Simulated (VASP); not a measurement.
Runs of VASP 6.6.1 on Hg. It takes space group P6/mmm (No. 191, hexagonal). Conventional cell: a = 4.540 Å, b = 4.540 Å, c = 3.870 Å, α = 90.00°, β = 90.00°, γ = 120.00°. Hg (site symmetry -6m2) has 9 Hg at 2.62 to 3.26 Å within 3.5 Å. Within 4.3 Å of Hg (site symmetry 6/mmm) lie 14 Hg at 3.26 to 3.87 Å. 

| level | k mesh | smearing | gap on the mesh (eV) | pressure (GPa) |
| --- | --- | --- | --- | --- |
| PBE+D3(BJ) | 6 × 6 × 6 | gaussian 0.1 eV | none | 10.6 |
| PBE | 6 × 6 × 4 | gaussian 0.1 eV | none | 13.6 |
| PBE+D3(BJ) | 6 × 6 × 6 | methfessel-paxton 0.069 eV | none | 10.6 |
| BLYP | 3 × 3 × 4 | gaussian 0.0077 eV | none | 20.1 |
| PBE | 6 × 6 × 6 | tetrahedron | none | (a) |

Alike in all rows: task single point; potentials or basis VASP PAW PBE potentials, release 64 (Hg); no spin polarisation; cell as given; cutoff (eV) 500.

Question: Fill in the values left out.

Answer: (a) 14.1.

Caveats: some runs use coarse meshes; spin-orbit coupling is left out, which moves the levels of the heavy elements; the stress differs along the axes, from 2 to 15 GPa (at least some runs); three body term missing (at least some runs); the PAW data sets were made with another functional, which shifts forces and pressure a little (at least some runs); the stress differs along the axes, from 4 to 19 GPa (at least some runs); tetrahedron occupations give inexact forces and stress in metals (at least some runs).

A k mesh can miss the band edges, and the runs leave out spin-orbit coupling on Hg.

A gap of «none» marks levels without a gap at the run's occupations.

Wall times with 3 atoms in the input: BLYP single point, 30 s; PBE single point (2 runs), 25 to 37 s each; PBE+D3(BJ) single point (2 runs), 30 to 32 s each. They ran on one MPI rank of Intel Xeon Platinum 8259CL (Skylake/Cascade Lake). Launch command: `mpirun -np 1 vasp_std > vasp.out`. The times give a sense of scale, and aren't a controlled comparison. The hosts were shared with other jobs.
